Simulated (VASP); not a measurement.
Input of a VASP 6.6.1 run:

File POSCAR:

```
AlRu
1.0
    0.0000000000      2.3656889699      2.3656889699
    2.3656889699      0.0000000000      2.3656889699
    2.3656889699      2.3656889699      0.0000000000
Ru Al
1 1
Direct
    0.0000000000      0.0000000000      0.0000000000
    0.5000000000      0.5000000000      0.5000000000
```

INCAR.step1

```
PREC = Accurate ; ENCUT = 550
ISMEAR = -1 ; SIGMA = 0.05
LREAL = False ; LASPH = True
NELM = 120 ; NBANDS = 16
GGA = PE ; ALGO = Normal
EDIFF = 1E-5 ; LWAVE = True
LCHARG = False ; GGA_COMPAT = False
```

File INCAR.step2:

```
PREC = Accurate ; ENCUT = 550
EDIFF = 1E-6 ; ISMEAR = -1
SIGMA = 0.05 ; LREAL = False
LASPH = True ; NELM = 120
ALGO = Normal ; ISIF = 2
LWAVE = False ; LCHARG = True
METAGGA = R2SCAN ; LMIXTAU = True
LELF = True ; LVHAR = True
NBANDS = 16 ; ISTART = 1
GGA_COMPAT = False
```

The input KPOINTS:

```
Automatic mesh
0
Gamma
  13 13 13
```

Potentials or basis: VASP PAW PBE potentials, release 64 (Ru_pv, Al).

Command:

```sh
$ cat potpaw_PBE.64/Ru_pv/POTCAR potpaw_PBE.64/Al/POTCAR > POTCAR
$ cp INCAR.step1 INCAR
$ mpirun -np 1 vasp_std > vasp.out
$ cp INCAR.step2 INCAR
$ mpirun -np 1 vasp_std > vasp.out
```

(1) Estimate the band gap on the k mesh.

(2) Predict the pressure.

Answers

(1) zero (an odd number of electrons rules out a gap without spin polarisation).

(2) 26.3 GPa.

Caveat: the cell stands under pressure; the PAW data sets were made with another functional, which shifts forces and pressure a little.

The r2SCAN single point behind this (2 atoms in its input) took 2.6 min on one MPI rank of Intel Xeon (Emerald Rapids). The host was shared with other jobs.
